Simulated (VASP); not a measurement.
A run of VASP 6.6.1 is set up as follows.

File POSCAR:

```
H2CO2
1.0
   12.6897444414      0.0000000000      0.0000000000
    0.0000000000     13.1897444414      0.0000000000
    0.0000000000      0.0000000000     13.6897444414
O C H
2 1 2
Direct
    0.5355372600      0.4988879000      0.4356316500
    0.4986836000      0.4094148200      0.5707088200
    0.4954191900      0.4883150500      0.5271778200
    0.5247817700      0.5684804400      0.4138650300
    0.4600623300      0.5592739300      0.5565533000
```

File INCAR.step1:

```
PREC = Accurate
ENCUT = 580
ISMEAR = 0
SIGMA = 0.005
LREAL = F
LASPH = T
NELM = 120
NBANDS = 17
GGA = PE
ALGO = Normal
EDIFF = 1E-5
LWAVE = T
LCHARG = F
GGA_COMPAT = F
NELMDL = -8
```

INCAR.step2

```
PREC = Accurate
ENCUT = 580
EDIFF = 1E-6
ISMEAR = 0
SIGMA = 0.005
LREAL = F
LASPH = T
NELM = 120
ALGO = Normal
ISIF = 2
LWAVE = F
LCHARG = F
METAGGA = R2SCAN
LMIXTAU = T
NBANDS = 17
ISTART = 1
GGA_COMPAT = F
```

Contents of KPOINTS:

```
Automatic mesh
0
Gamma
  1 1 1
```

Potentials or basis: VASP PAW PBE potentials, release 64 (O, C, H).

Launch:

```sh
$ cat potpaw_PBE.64/O/POTCAR potpaw_PBE.64/C/POTCAR potpaw_PBE.64/H/POTCAR > POTCAR
$ cp INCAR.step1 INCAR
$ mpirun -np 1 vasp_gam > vasp.out
$ cp INCAR.step2 INCAR
$ mpirun -np 1 vasp_gam > vasp.out
```

(1) Estimate the largest force.

(2) Predict the gap between the frontier levels.

Results:

(1) 0.351 eV/Å.

(2) 5.88 eV.

Caveat: the PAW data sets were made with another functional, which shifts forces and pressure a little.

Time and hardware: the r2SCAN single point behind this (5 atoms in its input) took 16 min (wall time) on one MPI rank of Intel Xeon Platinum 8375C (Ice Lake). The host was shared with other jobs, which can slow a run.
